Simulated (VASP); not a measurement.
# Zn3CuS4 (F-43m) in VASP: a series of runs

Zn3CuS4 is run at these levels: PBE; tasks: single point, relaxation of cell and atoms.

Everything below comes from runs of VASP 6.6.1. Logs are shortened: lines on timing, memory, paths and dates and some standing lists are left out, and cuts for length are marked.

**1. The cell of the first run**

The structure is cubic, space group F-43m (No. 216). The conventional cell has a = 10.111 Å, b = 10.111 Å, c = 10.111 Å, α = 90.00°, β = 90.00°, γ = 90.00°. Zn (site symmetry -43m) has 12 S at 4.19 Å and 4 Cu at 4.38 Å and 10 Zn at 4.38 to 5.06 Å within 5.5 Å. Within 2.9 Å of Zn (site symmetry -43m) lie 4 S at 2.23 Å. Zn (site symmetry -43m) has 12 S at 4.20 Å and 8 Zn at 4.38 Å and 6 Cu at 5.06 Å within 5.5 Å. Cu (site symmetry -43m) has 4 S at 2.15 Å within 2.8 Å. S (site symmetry 3m) has 1 Cu at 2.15 Å and 1 Zn at 2.23 Å within 2.8 Å.

The cell was generated, and may not be a known phase.

**2. Single point, PBE, collinear spin**

Contents of INCAR:

```
PREC = Accurate
ENCUT = 520
EDIFF = 1E-7
ISMEAR = 0
SIGMA = 0.15
LREAL = F
LASPH = T
NELM = 150
ALGO = Normal
ISIF = 2
LWAVE = F
LCHARG = F
ISPIN = 2
MAGMOM = 0 0 0 1 0 0 0 0
LORBIT = 11
LMAXMIX = 4
GGA = PE
NBANDS = 50
```

Contents of KPOINTS:

```
regular mesh
0
Gamma
  3 3 3
```

Contents of POSCAR:

```
Zn3CuS4
1.0
    0.0000000000      5.0557384590      5.0557384590
    5.0557384590      0.0000000000      5.0557384590
    5.0557384590      5.0557384590      0.0000000000
Zn Cu S
3 1 4
Direct
    0.5000000000      0.5000000000      0.5000000000
    0.0000000000      0.0000000000      0.0000000000
    0.2500000000      0.2500000000      0.2500000000
    0.7500000000      0.7500000000      0.7500000000
    0.8727965893      0.8727965893      0.8727965893
    0.8727965893      0.8727965893      0.3816102320
    0.8727965893      0.3816102320      0.8727965893
    0.3816102320      0.8727965893      0.8727965893
```

Potentials or basis: VASP PAW PBE potentials, release 64 (Zn, Cu, S).

Run with:

```sh
cat potpaw_PBE.64/Zn/POTCAR potpaw_PBE.64/Cu/POTCAR potpaw_PBE.64/S/POTCAR > POTCAR
mpirun -np 1 vasp_std > vasp.out
```

OUTCAR:

```text
PREC = Accurate
   ENCUT = 520
   EDIFF = 1E-7
   ISMEAR = 0
   LREAL = F
   LASPH = T
   NELM = 150
   ISIF = 2
   ISPIN = 2
   LORBIT = 11
   GGA = PE

 ion  position               nearest neighbor table
   1  0.500  0.500  0.500-
   2  0.000  0.000  0.000-   6 2.23   7 2.23   8 2.23   5 2.23
   3  0.250  0.250  0.250-
   4  0.750  0.750  0.750-   5 2.15   6 2.15   7 2.15   8 2.15
   5  0.873  0.873  0.873-   4 2.15   2 2.23
   6  0.873  0.873  0.382-   4 2.15   2 2.23
   7  0.873  0.382  0.873-   4 2.15   2 2.23
   8  0.382  0.873  0.873-   4 2.15   2 2.23

  LATTYP: Found a face centered cubic cell.
 ALAT       =    10.1114769180

  Lattice vectors:

 A1 = (   0.0000000000,   5.0557384590,   5.0557384590)
 A2 = (   5.0557384590,   0.0000000000,   5.0557384590)
 A3 = (   5.0557384590,   5.0557384590,   0.0000000000)

Analysis of symmetry for initial positions (statically):
=====================================================================
 Subroutine PRICEL returns:
 Original cell was already a primitive cell.

 Routine SETGRP: Setting up the symmetry group for a
 face centered cubic supercell.

 Subroutine GETGRP returns: Found 24 space group operations
 (whereof 24 operations were pure point group operations)
 out of a pool of 48 trial point group operations.

The static configuration has the point symmetry T_d .

Analysis of symmetry for dynamics (positions and initial velocities):
=====================================================================
 Subroutine PRICEL returns:
 Original cell was already a primitive cell.

 Routine SETGRP: Setting up the symmetry group for a
 face centered cubic supercell.

 Subroutine GETGRP returns: Found 24 space group operations
 (whereof 24 operations were pure point group operations)
 out of a pool of 48 trial point group operations.

The dynamic configuration has the point symmetry T_d .

Analysis of structural, dynamic, and magnetic symmetry:
=====================================================================
 Subroutine PRICEL returns:
 Original cell was already a primitive cell.

 Routine SETGRP: Setting up the symmetry group for a
 face centered cubic supercell.

 Subroutine GETGRP returns: Found 24 space group operations
 (whereof 24 operations were pure point group operations)
 out of a pool of 48 trial point group operations.

The overall configuration has the point symmetry T_d .

 Subroutine INISYM returns: Found 24 space group operations
 (whereof 24 operations are pure point group operations),
 and found     1 'primitive' translations

----------------------------------------------------------------------------------------

                                     Primitive cell

  volume of cell :     258.4543

  direct lattice vectors                    reciprocal lattice vectors
     0.000000000  5.055738459  5.055738459    -0.098897521  0.098897521  0.098897521
     5.055738459  0.000000000  5.055738459     0.098897521 -0.098897521  0.098897521
     5.055738459  5.055738459  0.000000000     0.098897521  0.098897521 -0.098897521

  length of vectors
     7.149893897  7.149893897  7.149893897     0.171295531  0.171295531  0.171295531

  position of ions in fractional coordinates (direct lattice)
     0.500000000  0.500000000  0.500000000
     0.000000000  0.000000000  0.000000000
     0.250000000  0.250000000  0.250000000
     0.750000000  0.750000000  0.750000000
     0.872796589  0.872796589  0.872796589
     0.872796589  0.872796589  0.381610232
     0.872796589  0.381610232  0.872796589
     0.381610232  0.872796589  0.872796589

  ion indices of the primitive-cell ions
   primitive index   ion index
                 1           1
                 2           2
                 3           3
                 4           4
                 5           5
                 6           6
                 7           7
                 8           8

----------------------------------------------------------------------------------------

[... 31 lines left out ...]
   number of dos      NEDOS =    301   number of ions     NIONS =      8
   total plane-waves  NPLWV = 157464
   dimension x,y,z NGX =    54 NGY =   54 NGZ =   54
   dimension x,y,z NGXF=   108 NGYF=  108 NGZF=  108
   ions per type =               3   1   4
   NGX,Y,Z   is equivalent  to a cutoff of  12.56, 12.56, 12.56 a.u.
   NGXF,Y,Z  is equivalent  to a cutoff of  25.11, 25.11, 25.11 a.u.
 SYSTEM =  unknown system
   PREC   = accura    normal or accurate (medium, high low for compatibility)
   ISTART =      0    job   : 0-new  1-cont  2-samecut
   ICHARG =      2    charge: 1-file 2-atom 10-const
   ISPIN  =      2    spin polarized calculation?
   LNONCOLLINEAR =      F non collinear calculations
   LSORBIT =      F    spin-orbit coupling
   LASPH  =      T    aspherical Exc in radial PAW
   ENCUT  =  520.0 eV  38.22 Ry    6.18 a.u.  13.29 13.29 13.29*2*pi/ulx,y,z
   NELM   =    150;   NELMIN=  2; NELMDL= -5     # of ELM steps
   EDIFF  = 0.1E-06   stopping-criterion for ELM
   LREAL  =      F    real-space projection
   EDIFFG = 0.1E-05   stopping-criterion for IOM
   NSW    =      0    number of steps for IOM
   IBRION =     -1    ionic relax: 0-MD 1-quasi-New 2-CG
   NFREE  =      0    steps in history (QN), initial steepest desc. (CG)
   ISIF   =      2    stress and relaxation
   ISYM   =      2    0-nonsym 1-usesym 2-fastsym
   POTIM  = 0.5000    time-step for ionic-motion
   TEBEG  =    0.0;   TEEND  =   0.0 temperature during run
   PSTRESS=    0.0 pullay stress
   NELECT =      71.0000    total number of electrons
   NUPDOWN=      -1.0000    fix difference up-down
   EMIN   =  10.00;   EMAX   =-10.00  energy-range for DOS
   EFERMI =   0.00;   METHOD = LEGACY
   ISMEAR =     0;   SIGMA  =   0.15  broadening in eV -4-tet -1-fermi 0-gaus
   EFERMI_NEDOS =   21; number of points for ismear=-14 and -15
   IALGO  =     38    algorithm
   IMIX   =      4    mixing-type and parameters
     AMIX     =   0.40;   BMIX     =  1.00
     AMIX_MAG =   1.60;   BMIX_MAG =  1.00
  volume/ion in A,a.u.               =      32.31       218.02
  Fermi-wavevector in a.u.,A,eV,Ry     =   1.064224  2.011092 15.409585  1.132573
  Thomas-Fermi vector in A             =   2.199735
   LORBIT       =     11    0 simple, 1 ext, 2 COOP (PROOUT), +10 PAW based schemes
   GGA     = PE    functional components
   LHFCALC =     F    Hartree Fock is set to
   AEXX    =    0.0000 exact exchange contribution
   IVDW    =     0    specifies the selected vdW correction
   LEPSILON=     F    determine dielectric tensor
   LRPA    =     F    only Hartree local field effects (RPA)
 spin polarized calculation
 Gauss-broadening in eV      SIGMA  =   0.15
  energy-cutoff  :      520.00
  volume of cell :      258.45
 maximum number of plane-waves:      6975
 NGX is ok and might be reduce to    54

 number of electron      70.9999984 magnetization       1.7373901

 Free energy of the ion-electron system (eV)
  ---------------------------------------------------
  ext. energy  EPLUGINS =         0.00000000
  ---------------------------------------------------
  free energy    TOTEN  =       -18.00761462 eV

  energy without entropy =      -17.89258947  energy(sigma->0) =      -17.95010205

 E-fermi :  -0.8749     XC(G=0):  -7.4574

 val. band max:       -0.9158861574   @ k =  -0.3333   0.3333   0.0000
 cond. band min:      -0.8314614125   @ k =   0.3333   0.3333   0.0000
 fundamental gap:      0.0844247448
 Fermi energy:        -0.8749469522

 spin component 1

 k-point     1 :       0.0000    0.0000    0.0000
  band No.  band energies     occupation
      1     -13.4942      1.00000
      2     -12.5413      1.00000
      3     -12.5413      1.00000
      4     -12.5413      1.00000
      5      -7.5731      1.00000
      6      -7.5731      1.00000
[... 189 lines left out ...]
     46       5.8152      0.00000
     47       6.7720      0.00000
 Fermi energy:        -0.8749469522

 spin component 2

 k-point     1 :       0.0000    0.0000    0.0000
  band No.  band energies     occupation
      1     -13.2775      1.00000
      2     -12.2975      1.00000
      3     -12.2975      1.00000
      4     -12.2975      1.00000
      5      -7.5549      1.00000
      6      -7.5549      1.00000
[... 189 lines left out ...]
     46       5.9281      0.00000
     47       6.8792      0.00000
 [bands above 47 left out]

------------------------ aborting loop because EDIFF is reached ----------------------------------------

  FORCE on cell =-STRESS in cart. coord.  units (eV):
  Direction    XX          YY          ZZ          XY          YZ          ZX
  --------------------------------------------------------------------------------------
  -------------------------------------------------------------------------------------
  Total        0.7348725      0.7348725      0.7348725      0.0000000      0.0000000     -0.0000000
  in kB        4.5555289      4.5555289      4.5555289      0.0000000      0.0000000     -0.0000000
  external PRESSURE =       4.5555289 kB  Pullay stress =       0.0000000 kB

 VOLUME and BASIS-vectors are now :
 -----------------------------------------------------------------------------
  energy-cutoff  :      520.00
  volume of cell :      258.45
      direct lattice vectors                 reciprocal lattice vectors
     0.000000000  5.055738459  5.055738459    -0.098897521  0.098897521  0.098897521
     5.055738459  0.000000000  5.055738459     0.098897521 -0.098897521  0.098897521
     5.055738459  5.055738459  0.000000000     0.098897521  0.098897521 -0.098897521

 POSITION                                       TOTAL-FORCE (eV/Angst)
 -----------------------------------------------------------------------------------
      5.05574      5.05574      5.05574        -0.000000     -0.000000     -0.000000
      0.00000      0.00000      0.00000        -0.000000     -0.000000     -0.000000
      2.52787      2.52787      2.52787        -0.000000     -0.000000     -0.000000
      7.58361      7.58361      7.58361        -0.000000     -0.000000     -0.000000
      8.82526      8.82526      8.82526         0.004162      0.004162      0.004162
      6.34195      6.34195      8.82526        -0.004162     -0.004162      0.004162
      6.34195      8.82526      6.34195        -0.004162      0.004162     -0.004162
      8.82526      6.34195      6.34195         0.004162     -0.004162     -0.004162
 -----------------------------------------------------------------------------------
    total drift:                                0.000002      0.000002      0.000001

  FREE ENERGIE OF THE ION-ELECTRON SYSTEM (eV)
  ---------------------------------------------------
  free  energy   TOTEN  =       -18.0076146220 eV

  energy  without entropy=      -17.8925894713  energy(sigma->0) =      -17.95010205

 total charge

# of ion       s       p       d       tot
------------------------------------------
    1        0.764   0.012   9.753  10.529
    2        0.571   0.547   9.789  10.907
    3        0.761   0.013   9.753  10.527
    4        0.467   0.519   9.093  10.078
    5        1.357   2.289   0.000   3.646
    6        1.357   2.289   0.000   3.646
    7        1.357   2.289   0.000   3.646
    8        1.357   2.289   0.000   3.646
--------------------------------------------------
tot          7.991  10.246  38.388  56.625

 magnetization (x)

# of ion       s       p       d       tot
------------------------------------------
    1        0.146  -0.000  -0.002   0.144
    2        0.001  -0.005   0.006   0.003
    3        0.156  -0.000  -0.002   0.154
    4       -0.000  -0.008   0.054   0.046
    5        0.006   0.171   0.000   0.177
    6        0.006   0.171   0.000   0.177
    7        0.006   0.171   0.000   0.177
    8        0.006   0.171   0.000   0.177
--------------------------------------------------
tot          0.327   0.672   0.055   1.054
```

Run time: 3.2 min. Hardware: 1 thread of AMD EPYC 9R45 (Zen 5), shared host; peak memory 0.52 GiB.

Results:

| Item | Value |
| --- | --- |
| Free energy | -18.0076 eV |
| Pressure | 0.5 GPa |
| Largest force | 0.007 eV/Å |
| Net moment | 1.74 μB per cell |
| Site moments | Zn +0.14, +0.00, +0.15; Cu +0.05; S +0.18 μB |
| Valence electrons inside the program's atomic spheres | Zn 10.53, 10.91 (each value once); Cu 10.08; S 3.65 |

Forces in eV/Å, atoms in the order of the input:
```
Zn   0.000  0.000  0.000
Zn   0.000  0.000  0.000
Zn   0.000  0.000  0.000
Cu   0.000  0.000  0.000
S    0.004  0.004  0.004
S   -0.004 -0.004  0.004
S   -0.004  0.004 -0.004
S    0.004 -0.004 -0.004
```

Caveat: a moment this small can come from the mesh or the smearing; a cell with one magnetic atom can't hold antiferromagnetic order, which such compounds often take. With open d or f shells a metallic result of PBE can be an artefact of self-interaction; +U or a hybrid may open a gap.

**3. Relaxation of cell and atoms, PBE, collinear spin**

This run uses another cell than the first one, of 21.58 Å³/atom.

Contents of INCAR:

```
SYSTEM = Zn3CuS4
ALGO = Normal ; EDIFF = 1E-6
EDIFFG = -0.08 ; ENCUT = 600
GGA = PE ; IBRION = 2
ISIF = 3 ; ISMEAR = 0
ISPIN = 2 ; LASPH = .TRUE.
LCHARG = .FALSE. ; LMAXMIX = 4
LORBIT = 11 ; LREAL = .FALSE.
LWAVE = .FALSE. ; MAGMOM = 0 0 0 1 0 0 0 0
NELM = 150 ; NSW = 36
PREC = Accurate ; SIGMA = 0.15
```

Contents of KPOINTS:

```
k-points
0
G
  3 3 3
  0 0 0
```

Contents of POSCAR:

```
Zn3CuS4
1.0
    0.0000000000      4.4196748200      4.4196748200
    4.4196748200      0.0000000000      4.4196748200
    4.4196748200      4.4196748200      0.0000000000
Zn Cu S
3 1 4
Direct
    0.5000000000      0.5000000000      0.5000000000
    0.0000000000      0.0000000000      0.0000000000
    0.2500000000      0.2500000000      0.2500000000
    0.7500000000      0.7500000000      0.7500000000
    0.8752740900      0.8752740900      0.8752740900
    0.8752740900      0.8752740900      0.3741777200
    0.8752740900      0.3741777200      0.8752740900
    0.3741777200      0.8752740900      0.8752740900
```

Potentials or basis: VASP PAW PBE potentials, release 64 (Zn, Cu, S).

Run with:

```sh
cat potpaw_PBE.64/Zn/POTCAR potpaw_PBE.64/Cu/POTCAR potpaw_PBE.64/S/POTCAR > POTCAR
mpirun -np 1 vasp_std > vasp.out
```

OUTCAR:

```text
SYSTEM = Zn3CuS4
   EDIFF = 1E-6
   EDIFFG = -0.08
   ENCUT = 600
   GGA = PE
   IBRION = 2
   ISIF = 3
   ISMEAR = 0
   ISPIN = 2
   LASPH = .TRUE.
   LORBIT = 11
   LREAL = .FALSE.
   NELM = 150
   NSW = 36
   PREC = Accurate

 ion  position               nearest neighbor table
   1  0.500  0.500  0.500-
   2  0.000  0.000  0.000-   6 1.91   7 1.91   8 1.91   5 1.91
   3  0.250  0.250  0.250-
   4  0.750  0.750  0.750-   5 1.92   6 1.92   7 1.92   8 1.92
   5  0.875  0.875  0.875-   2 1.91   4 1.92
   6  0.875  0.875  0.374-   2 1.91   4 1.92
   7  0.875  0.374  0.875-   2 1.91   4 1.92
   8  0.374  0.875  0.875-   2 1.91   4 1.92

  LATTYP: Found a face centered cubic cell.
 ALAT       =     8.8393496400

  Lattice vectors:

[... 874 lines left out ...]

 E-fermi :  -1.0095     XC(G=0):  -7.3983

 val. band max:       -1.0413127943   @ k =   0.3333   0.3333   0.0000
 cond. band min:      -0.9800697888   @ k =   0.0000   0.0000   0.0000
 fundamental gap:      0.0612430056
 Fermi energy:        -1.0094582955

 spin component 1

 k-point     1 :       0.0000    0.0000    0.0000
  band No.  band energies     occupation
      1     -13.4269      1.00000
      2     -12.4887      1.00000
      3     -12.4887      1.00000
      4     -12.4887      1.00000
      5      -7.6298      1.00000
      6      -7.6298      1.00000
[... 395 lines left out ...]
  FREE ENERGIE OF THE ION-ELECTRON SYSTEM (eV)
  ---------------------------------------------------
  free  energy   TOTEN  =       -17.9730712987 eV

  energy  without entropy=      -17.8053313427  energy(sigma->0) =      -17.88920132

 reached required accuracy - stopping structural energy minimisation

 total charge

# of ion       s       p       d       tot
------------------------------------------
    1        0.765   0.011   9.753  10.530
    2        0.566   0.530   9.785  10.881
    3        0.765   0.012   9.753  10.530
    4        0.461   0.506   9.091  10.058
    5        1.357   2.282   0.000   3.640
    6        1.357   2.282   0.000   3.640
    7        1.357   2.282   0.000   3.640
    8        1.357   2.282   0.000   3.640
--------------------------------------------------
tot          7.988  10.188  38.382  56.557

 magnetization (x)

# of ion       s       p       d       tot
------------------------------------------
    1       -0.000   0.000   0.000  -0.000
    2        0.000   0.000   0.000   0.000
    3       -0.000   0.000   0.000  -0.000
    4       -0.000   0.000  -0.000  -0.000
    5       -0.000  -0.000   0.000  -0.000
    6       -0.000  -0.000   0.000  -0.000
    7       -0.000  -0.000   0.000  -0.000
    8       -0.000  -0.000   0.000  -0.000
--------------------------------------------------
tot         -0.000  -0.000  -0.000  -0.000
```

Wall time 37 min (1 thread of Intel Xeon Platinum 8259CL at 2.50GHz (Skylake/Cascade Lake), shared host); peak memory 0.47 GiB.

What came out:

* Free energy: -17.9731 eV
* Relaxed volume: 32.82 Å³/atom
* Relaxed cell: a = 7.187 Å, b = 7.187 Å, c = 7.187 Å, α = 60.00°, β = 60.00°, γ = 60.00°
* Space group after relaxing (to 0.1 Å): F-43m (No. 216)
* Energy gained by relaxing: 709.1 meV/atom
* Ionic steps: 8
* Pressure after relaxing: -0.1 GPa
* Net moment: 0.00 μB per cell
* Valence electrons inside the program's atomic spheres: Zn 10.53, 10.88 (each value once); Cu 10.06; S 3.64

Step by step:
| step | energy change (eV) | largest force (eV/Å) | pressure (GPa) | volume (Å³) |
| --- | --- | --- | --- | --- |
| 1 | 0.0000 | 1.9588 | 29.56 | 172.66 |
| 2 | -5.3295 | 0.7575 | -2.06 | 292.52 |
| 3 | -5.5904 | 0.8430 | 0.82 | 254.30 |
| 4 | -5.6013 | 0.8471 | 0.41 | 259.79 |
| 5 | -5.6003 | 0.8471 | 0.20 | 261.77 |
| 6 | -5.6674 | 0.0877 | -0.35 | 265.32 |
| 7 | -5.6675 | 0.0539 | -0.40 | 265.49 |
| 8 | -5.6726 | 0.0005 | -0.12 | 262.53 |

Final structure:
```
CELL_PARAMETERS angstrom
0.00000 5.08220 5.08220
5.08220 0.00000 5.08220
5.08220 5.08220 0.00000
ATOMIC_POSITIONS crystal
Zn 0.50000 0.50000 0.50000
Zn 0.00000 0.00000 0.00000
Zn 0.25000 0.25000 0.25000
Cu 0.75000 0.75000 0.75000
S 0.87270 0.87270 0.87270
S 0.87270 0.87270 0.38191
S 0.87270 0.38191 0.87270
S 0.38191 0.87270 0.87270
```

Levels at points of the mesh, in eV from the Fermi level:
Spin up:
```csv
k point,band 33,band 34,band 35,band 36,band 37,band 38
"(0.00, 0.00, 0.00)",0.03,0.03,0.03,0.50,0.50,0.50
```
Spin down:
```tsv
k point	band 31	band 32	band 33	band 34	band 35	band 36	band 37	band 38	band 39	band 40
(0.00, 0.00, 0.00)	-0.72	0.03	0.03	0.03	0.03	0.50	0.50	0.50	3.20	3.78
```

Caveat: the k points lie up to 0.36 Å⁻¹ apart in the final cell; the volume moved by over 15 % at a fixed basis, so the end points are rough. With open d or f shells a metallic result of PBE can be an artefact of self-interaction; +U or a hybrid may open a gap.
